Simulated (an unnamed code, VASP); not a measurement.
Two plane-wave programs on GaN

```
CELL_PARAMETERS angstrom
0.00000 2.22760 2.22760
2.22760 0.00000 2.22760
2.22760 2.22760 0.00000
ATOMIC_POSITIONS crystal
Ga 0.00000 0.00000 0.00000
N 0.25000 0.25000 0.25000
```

Alike in both runs: functional LDA; k mesh 10 × 10 × 10; occupations gaussian, width 0.02 eV; no spin polarisation.

The unnamed code relaxed the structure, and its values are those at the end. VASP's run is a single point on that final structure, the one shown.

|  | VASP | unnamed code |
| --- | --- | --- |
| version | VASP 6.6.1 | unnamed code |
| potentials or method | VASP PAW LDA potentials, release 64 (Ga_d, N_h) | scalar-relativistic, plane waves, PAW |
| plane-wave cutoff (eV) | 1330 | 420 |
| valence electrons in the cell | 18 | 18 |

```tsv
	VASP	unnamed code	unnamed code less VASP
gap on the k mesh at the Fermi level (eV)	1.97	1.96	-0.013
least direct gap on the mesh (eV)	1.97	1.96	-0.013
pressure (GPa)	1.0	0.0	-1.00
```

The unnamed code warns that its potentials were made for another functional, while VASP's fit it. LDA's correlation is that of Perdew and Zunger in VASP and of Perdew and Wang (1992) in the unnamed code.

Run times:

|  | unnamed code | VASP |
| --- | --- | --- |
| wall time | 3.1 s | not given |
| run on | 4 threads | 1 core |
| processor | Intel Xeon Platinum 8488C (Sapphire Rapids) | Intel Xeon Platinum 8259CL (Skylake/Cascade Lake) |
| launch command | `dft run input.yaml --threads 4 --pin off --max-ram 10240MiB --backend cpu --events-out ev --progress --plain --runs-dir out` | `mpirun -np 1 vasp_std > vasp.out` |

Each run was timed once on a host shared with other jobs, which can slow it. The unnamed code's time covers its whole relaxation, of 7 steps. The unnamed code was a development build. These times show the scale of the cost.
